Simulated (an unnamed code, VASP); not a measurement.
**NbAs: VASP beside the unnamed code**

File INCAR:

```
SYSTEM = NbAs
  ALGO = Normal
  EDIFF = 1E-7
  EDIFFG = -0.04
  ENCUT = 600
  GGA = PE
  IBRION = 2
  ISIF = 3
  ISMEAR = 0
  LASPH = .TRUE.
  LCHARG = .FALSE.
  LREAL = .FALSE.
  LWAVE = .FALSE.
  NELM = 100
  NSW = 90
  PREC = Accurate
  SIGMA = 0.1
```

The input KPOINTS:

```
k-points
0
G
  6 6 6
  0 0 0
```

POSCAR

```
NbAs
1.0
    0.0000000000      2.5985719320      2.5985719320
    2.5985719320      0.0000000000      2.5985719320
    2.5985719320      2.5985719320      0.0000000000
Nb As
1 1
Direct
    0.0000000000      0.0000000000      0.0000000000
    0.5000000000      0.5000000000      0.5000000000
```

Input for the unnamed code:

```yaml
crystal:
  lattice:
    - [0.0, 2.598571932, 2.598571932]
    - [2.598571932, 0.0, 2.598571932]
    - [2.598571932, 2.598571932, 0.0]
  atoms:
    - { symbol: Nb, position: [0.0, 0.0, 0.0] }
    - { symbol: As, position: [0.5, 0.5, 0.5] }
basis:
  ecutwfc: 420
kpoints:
  mp_grid: { grid: [6, 6, 6] }
hamiltonian:
  xc: pbe
scf:
  occupations: { method: gaussian, width: 0.1 }
  lower_state_search: "off"
output:
  forces: true
  stress: true
  eigenvalues: true
relax:
  adjacent_minimum: "off"
  f_tol: 0.04
  max_steps: 70
  cell: { stress_tol: 0.4 }
```

Alike in both runs: task relaxation of cell and atoms; functional PBE; k mesh 6 × 6 × 6; occupations gaussian, width 0.1 eV; no spin polarisation.

|  | VASP | unnamed code |
| --- | --- | --- |
| version | VASP 6.6.1 | unnamed code |
| potentials or method | VASP PAW PBE potentials, release 64 (Nb_sv, As) | scalar-relativistic, plane waves, PAW |
| plane-wave cutoff (eV) | 600 | 420 |
| valence electrons in the cell | 18 | 28 |

|  | VASP | unnamed code | unnamed code less VASP |
| --- | --- | --- | --- |
| gap on the k mesh at the Fermi level, each at its own relaxed structure (eV) | none | none | - |
| relaxed volume (Å³/atom) | 18.42 | 18.44 | +0.026 |
| relaxed length of the cell vector where the two differ most in proportion (Å) | 3.735 | 3.737 | +0.0018 |

A gap of «none» marks a metal or a gap that the smearing closes. VASP's potentials hold 18 valence electrons a cell and the unnamed code's 28, so a difference there can come from the potentials and not from the codes.

Noted on VASP's run: too few bands were computed for a metal, which touches its energy and stress.

Run times:

|  | VASP | unnamed code |
| --- | --- | --- |
| wall time | not given | 2.2 s |
| run on | 1 core | 1 thread |
| processor | AMD EPYC 7R43 (Zen 3) | Intel Xeon 6975P-C (Granite Rapids) |
| launch command | `mpirun -np 1 vasp_std > vasp.out` | `dft run input.yaml --threads 1 --pin off --max-ram 2560MiB --backend cpu --events-out ev --progress --plain --runs-dir out` |

Each run was timed once on a shared host, so it is rough. The unnamed code's time covers its whole relaxation, of 4 steps. The unnamed code was a development build.
